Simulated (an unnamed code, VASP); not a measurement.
## One calculation of Au, two programs

The input POSCAR:

```
Au
1.0
    0.0000000000      2.0350000000      2.0350000000
    2.0350000000      0.0000000000      2.0350000000
    2.0350000000      2.0350000000      0.0000000000
Au
1
Direct
    0.0000000000      0.0000000000      0.0000000000
```

The input INCAR.step1:

```
SYSTEM = Au
ALGO = Normal
EDIFF = 1E-5
ENCUT = 520
GGA = PE
ISIF = 2
ISMEAR = -1
LASPH = .True.
LCHARG = .False.
LREAL = .False.
LWAVE = .True.
NBANDS = 12
NELM = 80
PREC = Accurate
SIGMA = 0.05
```

INCAR.step2

```
SYSTEM = Au
ALGO = Normal
EDIFF = 1E-6
ENCUT = 520
GGA = PE
HFSCREEN = 0.2079
ISIF = 2
ISMEAR = -1
ISTART = 1
LASPH = .True.
LCHARG = .False.
LHFCALC = .True.
LREAL = .False.
LWAVE = .False.
NBANDS = 12
NELM = 80
PREC = Accurate
PRECFOCK = Normal
SIGMA = 0.05
```

KPOINTS

```
k-points
0
Gamma
  6 6 6
  0 0 0
```

Contents of input.yaml:

```yaml
crystal:
  lattice:
    - [0.0, 2.035, 2.035]
    - [2.035, 0.0, 2.035]
    - [2.035, 2.035, 0.0]
  atoms:
    - { symbol: Au, position: [0.0, 0.0, 0.0] }
hamiltonian:
  xc: hse06
  pseudopotentials: { kind: paw }
kpoints:
  mp_grid: { grid: [6, 6, 6] }
  band_path:
    path:
      - [[0.0, 0.0, 0.0], [0.5, 0.0, 0.5], [0.5, 0.25, 0.75], [0.375, 0.375, 0.75], [0.0, 0.0, 0.0], [0.5, 0.5, 0.5], [0.625, 0.25, 0.625], [0.5, 0.25, 0.75], [0.5, 0.5, 0.5], [0.375, 0.375, 0.75]]
      - [[0.625, 0.25, 0.625], [0.5, 0.0, 0.5]]
    npoints: 4
scf:
  occupations: { method: fermi_dirac, width: 0.05 }
  n_extra_bands: 6
output:
  forces: true
  stress: true
  eigenvalues: true
  fatbands: false
```

Alike in both runs: functional HSE06; k mesh 6 × 6 × 6; occupations fermi-dirac, width 0.05 eV; no spin polarisation.

|  | VASP | unnamed code |
| --- | --- | --- |
| version | VASP 6.6.1 | unnamed code |
| potentials or method | VASP PAW PBE potentials, release 64 (Au) | unnamed-code PAW |
| plane-wave cutoff (eV) | 520 | 420 |
| valence electrons in the cell | 11 | 19 |
| task | single point | band structure |

```tsv
	VASP	unnamed code	unnamed code less VASP
gap on the k mesh at the Fermi level (eV)	none	none	-
pressure (GPa)	8.3	8.4	+0.02
```

A gap of «none» marks a metal or a gap that the smearing closes. VASP's potentials hold 11 valence electrons a cell and the unnamed code's 19, so a difference there can come from the potentials and not from the codes.

The k mesh is coarse, so the values compare programs but aren't converged. Neither program's run includes spin-orbit coupling.

Cost of the runs:

|  | VASP | unnamed code |
| --- | --- | --- |
| wall time | not given | 78 s |
| run on | 1 core | 2 threads |
| processor | Intel Xeon 6975P-C (Granite Rapids) | AMD EPYC 7R43 (Zen 3) |
| launch command | `mpirun -np 1 vasp_std > vasp.out` | `dft run input.yaml --threads 2 --pin off --max-ram 5632MiB --backend cpu --events-out ev --progress --plain --runs-dir out` |

Each time is that of a single run on a host shared with other jobs, which can slow it. A run may also have computed things that aren't shown. The unnamed code was a development build.
